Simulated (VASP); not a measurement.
Runs of VASP 6.6.1 on KCl. Symmetry: Pm-3m, No. 221, cubic system. The conventional cell has a = 3.771 Å, b = 3.771 Å, c = 3.771 Å, α = 90.00°, β = 90.00°, γ = 90.00°. K (site symmetry m-3m) has 8 Cl at 3.27 Å and 6 K at 3.77 Å within 4.3 Å. Cl (site symmetry m-3m) has 8 K at 3.27 Å and 6 Cl at 3.77 Å within 4.3 Å. 

| level | k mesh | cutoff (eV) | gap on the mesh (eV) | pressure (GPa) |
| --- | --- | --- | --- | --- |
| PBE | 4 × 4 × 4 | 500 | 5.03 | 1.1 |
| PBE | 8 × 8 × 8 | 500 | 5.03 | 1.1 |
| r2SCAN | 2 × 2 × 2 | 550 | 5.71 | 1.4 |
| r2SCAN | 4 × 4 × 4 | 550 | 5.81 | (a) |

Alike in all rows: task single point; potentials or basis VASP PAW PBE potentials, release 64 (K_sv, Cl); no spin polarisation; cell as given; smearing gaussian 0.01 eV.

Q: Estimate the missing entries.

A: (a) 0.0.

Caveats: some runs use coarse meshes; the structure was generated, so it needn't be the stable form of KCl; the PAW data sets were made with another functional, which shifts forces and pressure a little (at least some runs).

A k mesh can miss the band edges.

Wall-clock times with 2 atoms in the input: PBE single point (2 runs), 9.9 to 34 s each; r2SCAN single point (2 runs), 31 to 70 s each. They ran on one MPI rank of AMD EPYC 7R43 (Zen 3). Launch command: `mpirun -np 1 vasp_std > vasp.out`. Each time covers all that its run computed. The hosts were shared, so the times are rough.
